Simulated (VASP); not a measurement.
# CoO (F-43m) in VASP: single point with PBE+U

Aim: the single point of CoO with PBE+U.

All numbers are computed with VASP 6.6.1; they aren't measurements. Logs are shortened: lines on timing, memory, paths and dates and some standing lists are left out, and cuts for length are marked.

## (1) The cell of the first run

Symmetry: F-43m, No. 216, cubic system. The conventional cell has a = 4.639 Å, b = 4.639 Å, c = 4.639 Å, α = 90.00°, β = 90.00°, γ = 90.00°. Co (site symmetry -43m) has 4 O at 2.01 Å within 2.7 Å. O (site symmetry -43m) has 4 Co at 2.01 Å within 2.7 Å.

## (2) Single point, PBE+U

INCAR

```
PREC = Accurate
ENCUT = 700
EDIFF = 1E-6
ISMEAR = 0
SIGMA = 0.02
LREAL = F
LASPH = T
NELM = 200
ALGO = Normal
ISIF = 2
LWAVE = F
LCHARG = T
LMAXMIX = 4
LDAU = T
LDAUTYPE = 2
LDAUL = 2 -1
LDAUU = 3.32 0
LDAUJ = 0 0
LDAUPRINT = 1
GGA = PE
LELF = T
LVHAR = T
NBANDS = 18
GGA_COMPAT = F
```

KPOINTS

```
Automatic mesh
0
Gamma
  14 14 14
```

POSCAR

```
CoO
1.0
    0.0000000000      2.3192549574      2.3192549574
    2.3192549574      0.0000000000      2.3192549574
    2.3192549574      2.3192549574      0.0000000000
Co O
1 1
Direct
    0.0000000000      0.0000000000      0.0000000000
    0.2500000000      0.2500000000      0.2500000000
```

Potentials or basis: VASP PAW PBE potentials, release 64 (Co_sv, O).

The run is started by

```sh
$ cat potpaw_PBE.64/Co_sv/POTCAR potpaw_PBE.64/O/POTCAR > POTCAR
$ mpirun -np 1 vasp_std > vasp.out
```

OUTCAR:

```text
PREC = Accurate
   ENCUT = 700
   EDIFF = 1E-6
   ISMEAR = 0
   LREAL = F
   LASPH = T
   NELM = 200
   ISIF = 2
   GGA = PE

 ion  position               nearest neighbor table
   1  0.000  0.000  0.000-   2 2.01   2 2.01   2 2.01   2 2.01
   2  0.250  0.250  0.250-   1 2.01   1 2.01   1 2.01   1 2.01

  LATTYP: Found a face centered cubic cell.
 ALAT       =     4.6385099148

  Lattice vectors:

 A1 = (   0.0000000000,   2.3192549574,   2.3192549574)
 A2 = (   2.3192549574,   0.0000000000,   2.3192549574)
 A3 = (   2.3192549574,   2.3192549574,   0.0000000000)

Analysis of symmetry for initial positions (statically):
=====================================================================
 Subroutine PRICEL returns:
 Original cell was already a primitive cell.

 Routine SETGRP: Setting up the symmetry group for a
 face centered cubic supercell.

 Subroutine GETGRP returns: Found 24 space group operations
 (whereof 24 operations were pure point group operations)
 out of a pool of 48 trial point group operations.

The static configuration has the point symmetry T_d .

Analysis of symmetry for dynamics (positions and initial velocities):
=====================================================================
 Subroutine PRICEL returns:
 Original cell was already a primitive cell.

 Routine SETGRP: Setting up the symmetry group for a
 face centered cubic supercell.

 Subroutine GETGRP returns: Found 24 space group operations
 (whereof 24 operations were pure point group operations)
 out of a pool of 48 trial point group operations.

The dynamic configuration has the point symmetry T_d .

 Subroutine INISYM returns: Found 24 space group operations
 (whereof 24 operations are pure point group operations),
 and found     1 'primitive' translations

----------------------------------------------------------------------------------------

                                     Primitive cell

  volume of cell :      24.9503

  direct lattice vectors                    reciprocal lattice vectors
     0.000000000  2.319254957  2.319254957    -0.215586475  0.215586475  0.215586475
     2.319254957  0.000000000  2.319254957     0.215586475 -0.215586475  0.215586475
     2.319254957  2.319254957  0.000000000     0.215586475  0.215586475 -0.215586475

  length of vectors
     3.279921815  3.279921815  3.279921815     0.373406727  0.373406727  0.373406727

  position of ions in fractional coordinates (direct lattice)
     0.000000000  0.000000000  0.000000000
     0.250000000  0.250000000  0.250000000

  ion indices of the primitive-cell ions
   primitive index   ion index
                 1           1
                 2           2

----------------------------------------------------------------------------------------

 KPOINTS: Automatic mesh

Automatic generation of k-mesh.
 Grid dimensions read from file:
 generate k-points for:   14   14   14

 Generating k-lattice:

  Cartesian coordinates                     Fractional coordinates (reciprocal lattice)
    -0.015399034  0.015399034  0.015399034     0.071428571  0.000000000  0.000000000
     0.015399034 -0.015399034  0.015399034     0.000000000  0.071428571  0.000000000
     0.015399034  0.015399034 -0.015399034     0.000000000  0.000000000  0.071428571

  Length of vectors
     0.026671909  0.026671909  0.026671909

  Shift w.r.t. Gamma in fractional coordinates (k-lattice)
     0.000000000  0.000000000  0.000000000

 Subroutine IBZKPT returns following result:
 ===========================================

 Found    104 irreducible k-points:

 Following reciprocal coordinates:
            Coordinates               Weight
  0.000000  0.000000  0.000000      1.000000
  0.071429  0.000000  0.000000      8.000000
  0.142857  0.000000  0.000000      8.000000
  0.214286  0.000000  0.000000      8.000000
  0.285714  0.000000  0.000000      8.000000
  0.357143  0.000000  0.000000      8.000000
[... 16 lines left out ...]
  0.214286  0.142857  0.000000     24.000000
  0.285714  0.142857  0.000000     24.000000
 [... further k-points ...]
   k-points           NKPTS =    104   k-points in BZ     NKDIM =    104   number of bands    NBANDS=     18
   number of dos      NEDOS =    301   number of ions     NIONS =      2
   total plane-waves  NPLWV =  21952
   dimension x,y,z NGX =    28 NGY =   28 NGZ =   28
   dimension x,y,z NGXF=    56 NGYF=   56 NGZF=   56
   ions per type =               1   1
   NGX,Y,Z   is equivalent  to a cutoff of  14.19, 14.19, 14.19 a.u.
   NGXF,Y,Z  is equivalent  to a cutoff of  28.38, 28.38, 28.38 a.u.
 SYSTEM =  unknown system
   PREC   = accura    normal or accurate (medium, high low for compatibility)
   ISTART =      0    job   : 0-new  1-cont  2-samecut
   ICHARG =      2    charge: 1-file 2-atom 10-const
   ISPIN  =      1    spin polarized calculation?
   LNONCOLLINEAR =      F non collinear calculations
   LSORBIT =      F    spin-orbit coupling
   LASPH  =      T    aspherical Exc in radial PAW
   ENCUT  =  700.0 eV  51.45 Ry    7.17 a.u.   7.08  7.08  7.08*2*pi/ulx,y,z
   NELM   =    200;   NELMIN=  2; NELMDL= -5     # of ELM steps
   EDIFF  = 0.1E-05   stopping-criterion for ELM
   LREAL  =      F    real-space projection
   EDIFFG = 0.1E-04   stopping-criterion for IOM
   NSW    =      0    number of steps for IOM
   IBRION =     -1    ionic relax: 0-MD 1-quasi-New 2-CG
   NFREE  =      0    steps in history (QN), initial steepest desc. (CG)
   ISIF   =      2    stress and relaxation
   ISYM   =      2    0-nonsym 1-usesym 2-fastsym
   POTIM  = 0.5000    time-step for ionic-motion
   TEBEG  =    0.0;   TEEND  =   0.0 temperature during run
   PSTRESS=    0.0 pullay stress
   NELECT =      23.0000    total number of electrons
   NUPDOWN=      -1.0000    fix difference up-down
   EMIN   =  10.00;   EMAX   =-10.00  energy-range for DOS
   EFERMI =   0.00;   METHOD = LEGACY
   ISMEAR =     0;   SIGMA  =   0.02  broadening in eV -4-tet -1-fermi 0-gaus
   EFERMI_NEDOS =   21; number of points for ismear=-14 and -15
   IALGO  =     38    algorithm
   IMIX   =      4    mixing-type and parameters
     AMIX     =   0.40;   BMIX     =  1.00
     AMIX_MAG =   1.60;   BMIX_MAG =  1.00
  volume/ion in A,a.u.               =      12.48        84.19
  Fermi-wavevector in a.u.,A,eV,Ry     =   1.593281  3.010864 34.538978  2.538543
  Thomas-Fermi vector in A             =   2.691535
   LORBIT       =      0    0 simple, 1 ext, 2 COOP (PROOUT), +10 PAW based schemes
 LDA+U is selected, type is set to LDAUTYPE =  2
   angular momentum for each species LDAUL =     2   -1
   U (eV)           for each species LDAUU =   3.3  0.0
   J (eV)           for each species LDAUJ =   0.0  0.0
   GGA     = PE    functional components
   LHFCALC =     F    Hartree Fock is set to
   AEXX    =    0.0000 exact exchange contribution
   IVDW    =     0    specifies the selected vdW correction
   LEPSILON=     F    determine dielectric tensor
   LRPA    =     F    only Hartree local field effects (RPA)
 non-spin polarized calculation
 Gauss-broadening in eV      SIGMA  =   0.02
  energy-cutoff  :      700.00
  volume of cell :       24.95
 maximum number of plane-waves:      1067
   NGX = 15   NGY = 15   NGZ = 15

atom =   1  type =  1  l = 2

 onsite density matrix

spin component  1

  0.5533  0.0000  0.0000  0.0000 -0.0000
  0.0000  0.5533  0.0000  0.0000  0.0000
  0.0000  0.0000  0.8774 -0.0000  0.0000
  0.0000  0.0000 -0.0000  0.5533  0.0000
 -0.0000  0.0000  0.0000  0.0000  0.8774

spin component  2

  0.5533  0.0000  0.0000  0.0000 -0.0000
  0.0000  0.5533  0.0000  0.0000  0.0000
  0.0000  0.0000  0.8774 -0.0000  0.0000
  0.0000  0.0000 -0.0000  0.5533  0.0000
 -0.0000  0.0000  0.0000  0.0000  0.8774

 occupancies and eigenvectors

  o =  0.5533  v =  1.0000  0.0000  0.0000  0.0000  0.0000  0.0000  0.0000  0.0000  0.0000  0.0000      0.0000  0.0000  0.0000  0.0000  0.0000  0.0000  0.0000  0.0000  0.0000  0.0000
  o =  0.5533  v =  0.0000  0.0000  0.0000  0.0000  0.0000  1.0000  0.0000  0.0000  0.0000  0.0000      0.0000  0.0000  0.0000  0.0000  0.0000  0.0000  0.0000  0.0000  0.0000  0.0000
  o =  0.5533  v =  0.0000 -0.9587  0.0000  0.2843 -0.0000  0.0000  0.0000  0.0000  0.0000  0.0000      0.0000  0.0000  0.0000  0.0000  0.0000  0.0000  0.0000  0.0000  0.0000  0.0000
  o =  0.5533  v =  0.0000  0.0000  0.0000  0.0000  0.0000  0.0000 -0.9587  0.0000  0.2843 -0.0000      0.0000  0.0000  0.0000  0.0000  0.0000  0.0000  0.0000  0.0000  0.0000  0.0000
  o =  0.5533  v =  0.0000 -0.2843  0.0000 -0.9587 -0.0000  0.0000  0.0000  0.0000  0.0000  0.0000      0.0000  0.0000  0.0000  0.0000  0.0000  0.0000  0.0000  0.0000  0.0000  0.0000
  o =  0.5533  v =  0.0000  0.0000  0.0000  0.0000  0.0000  0.0000 -0.2843  0.0000 -0.9587 -0.0000      0.0000  0.0000  0.0000  0.0000  0.0000  0.0000  0.0000  0.0000  0.0000  0.0000
  o =  0.8774  v =  0.0000  0.0000  0.0000  0.0000  0.0000  0.0000  0.0000  0.9462  0.0000 -0.3235      0.0000  0.0000  0.0000  0.0000  0.0000  0.0000  0.0000  0.0000  0.0000  0.0000
  o =  0.8774  v =  0.0000  0.0000  0.9462  0.0000 -0.3235  0.0000  0.0000  0.0000  0.0000  0.0000      0.0000  0.0000  0.0000  0.0000  0.0000  0.0000  0.0000  0.0000  0.0000  0.0000
  o =  0.8774  v =  0.0000 -0.0000  0.3235  0.0000  0.9462  0.0000  0.0000  0.0000  0.0000  0.0000      0.0000  0.0000  0.0000  0.0000  0.0000  0.0000  0.0000  0.0000  0.0000  0.0000
  o =  0.8774  v =  0.0000  0.0000  0.0000  0.0000  0.0000  0.0000 -0.0000  0.3235  0.0000  0.9462      0.0000  0.0000  0.0000  0.0000  0.0000  0.0000  0.0000  0.0000  0.0000  0.0000

 number of electron      22.9999989 magnetization

 Free energy of the ion-electron system (eV)
  ---------------------------------------------------
  ext. energy  EPLUGINS =         0.00000000
  ---------------------------------------------------
  free energy    TOTEN  =        -9.49926079 eV

  energy without entropy =       -9.49829205  energy(sigma->0) =       -9.49877642

 E-fermi :   5.8104     XC(G=0): -10.9559

 val. band max:        5.8103502587   @ k =  -0.2143   0.1429   0.0000
 cond. band min:       5.8192570242   @ k =  -0.4286   0.2143   0.0714
 fundamental gap:      0.0089067655
 Fermi energy:         5.8103918771

 k-point     1 :       0.0000    0.0000    0.0000
  band No.  band energies     occupation
      1     -88.7682      2.00000
      2     -52.0737      2.00000
      3     -52.0737      2.00000
      4     -52.0737      2.00000
      5     -13.8084      2.00000
      6       0.5613      2.00000
[... 481 lines left out ...]
      5     -13.5145      2.00000
      6      -0.2559      2.00000
[... 10 lines left out ...]
     17      19.2004      0.00000
     18      21.2999      0.00000

 [... further k-points ...]

------------------------ aborting loop because EDIFF is reached ----------------------------------------

  FORCE on cell =-STRESS in cart. coord.  units (eV):
  Direction    XX          YY          ZZ          XY          YZ          ZX
  --------------------------------------------------------------------------------------
  -------------------------------------------------------------------------------------
  Total       -3.4638282     -3.4638282     -3.4638282      0.0000000     -0.0000000     -0.0000000
  in kB     -222.4290196   -222.4290196   -222.4290196      0.0000000     -0.0000000     -0.0000000
  external PRESSURE =    -222.4290196 kB  Pullay stress =       0.0000000 kB

 VOLUME and BASIS-vectors are now :
 -----------------------------------------------------------------------------
  energy-cutoff  :      700.00
  volume of cell :       24.95
      direct lattice vectors                 reciprocal lattice vectors
     0.000000000  2.319254957  2.319254957    -0.215586475  0.215586475  0.215586475
     2.319254957  0.000000000  2.319254957     0.215586475 -0.215586475  0.215586475
     2.319254957  2.319254957  0.000000000     0.215586475  0.215586475 -0.215586475

 POSITION                                       TOTAL-FORCE (eV/Angst)
 -----------------------------------------------------------------------------------
      0.00000      0.00000      0.00000        -0.000000     -0.000000     -0.000000
      1.15963      1.15963      1.15963         0.000000      0.000000      0.000000
 -----------------------------------------------------------------------------------
    total drift:                               -0.000000     -0.000000      0.000000

  FREE ENERGIE OF THE ION-ELECTRON SYSTEM (eV)
  ---------------------------------------------------
  free  energy   TOTEN  =        -9.4992607946 eV

  energy  without entropy=       -9.4982920475  energy(sigma->0) =       -9.49877642
```

It took 43 s on 1 thread of AMD EPYC 9R45 (Zen 5), shared host; peak memory 0.17 GiB.

What came out:

* Free energy: -9.4993 eV
* Pressure: -22.2 GPa
* Band gap on the k mesh: zero (an odd number of electrons rules out a gap without spin polarisation)

Eigenvalues of the final occupation matrices:
```csv
site,spin,trace,eigenvalues
site 1 d,1,3.41,0.55 0.55 0.55 0.88 0.88
site 1 d,2,3.41,0.55 0.55 0.55 0.88 0.88
```

Caveat: the cell stands under tension; an odd number of electrons without spin polarisation forces a metal; a magnetic or distorted state may lie lower; the run has no spin polarisation; U without spin polarisation on a metal has little footing. Spin polarisation is off, so any magnetic state and its effect on volume and gap are missing.
